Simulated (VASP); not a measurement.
Runs of VASP 6.6.1 on AlBP2. The structure is that of space group R3m (No. 160), or close to it. The cells are those of the table. 

```csv
cell,gap on the mesh (eV),pressure (GPa),largest force (eV/Å)
"a = 6.290 Å, angles 32.6°, 4 atoms",0.74,1.4,0.17
"a = 6.183 Å, angles 32.6°, 4 atoms",0.62,8.0,0.30
"a = 6.073 Å, angles 32.6°, 4 atoms",0.48,16.5,0.62
"a = 6.493 Å, angles 32.6°, 4 atoms",(b),-7.7,0.37
"a = 6.393 Å, angles 32.6°, 4 atoms",0.85,-3.7,(a)
```

Alike in all rows: task single point; level PBE; potentials or basis VASP PAW PBE potentials, release 64 (B, Al, P); no spin polarisation; k mesh 4 × 4 × 4; cutoff (eV) 500; smearing gaussian 0.01 eV.

Q: Fill in the values left out.

A: (a) 0.18; (b) 0.94.

Caveats: all runs use coarse meshes.

A k mesh can miss the band edges.

Time and hardware: 4 timed runs behind this (PBE single point; inputs of 4 atoms) took 35 to 44 s of wall time each, on one MPI rank of Intel Xeon Platinum 8488C (Sapphire Rapids). The hosts were shared with other jobs, which can slow a run.
